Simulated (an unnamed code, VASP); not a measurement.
**One calculation of CuPt6, two programs**

```
CELL_PARAMETERS angstrom
-3.46671 3.46671 3.46671
3.46671 -3.46671 3.46671
3.46671 3.46671 -3.46671
ATOMIC_POSITIONS crystal
Cu 0.00000 0.00000 0.00000
Pt 0.00000 0.32572 0.32572
Pt 0.00000 0.67428 0.67428
Pt 0.32572 0.00000 0.32572
Pt 0.67428 0.00000 0.67428
Pt 0.32572 0.32572 0.00000
Pt 0.67428 0.67428 0.00000
```

Change from the starting cell: species swapped into the RuF6 type (Im-3m, No. 229).

Alike in both runs: functional PBE; k mesh 4 × 4 × 4; occupations gaussian, width 0.1 eV; no spin polarisation.

The unnamed code relaxed the structure, and its values are those at the end. VASP's run is a single point on that final structure, the one shown.

```csv
,VASP,unnamed code
version,VASP 6.6.1,unnamed code
potentials or method,"VASP PAW PBE potentials, release 64 (Cu, Pt), cutoff 600 eV","scalar-relativistic, plane waves, PAW"
valence electrons in the cell,71,127
```

VASP gave:

* gap on the k mesh at the Fermi level (eV): none
* pressure (GPa): -0.4
* rms of the force components (eV/Å): 0.015

Q: Estimate the unnamed code's values.

A: gap on the k mesh at the Fermi level (eV): none; pressure (GPa): 0.0; rms of the force components (eV/Å): 0.002.

A gap of «none» marks a metal or a gap that the smearing closes. VASP's potentials hold 71 valence electrons a cell and the unnamed code's 127, so a difference there can come from the potentials and not from the codes.

Neither program's run includes spin-orbit coupling.

How long it took:

|  | unnamed code | VASP |
| --- | --- | --- |
| wall time | 15 s | not given |
| run on | 1 thread | 1 core |
| processor | AMD EPYC 9R45 (Zen 5) | AMD EPYC 7R43 (Zen 3) |
| launch command | `dft run input.yaml --threads 1 --pin off --max-ram 2560MiB --backend cpu --events-out ev --progress --plain --runs-dir out` | `mpirun -np 1 vasp_std > vasp.out` |

Each time is that of a single run on a host shared with other jobs, which can slow it. The unnamed code's time covers its whole relaxation, of 6 steps. The unnamed code was a development build.
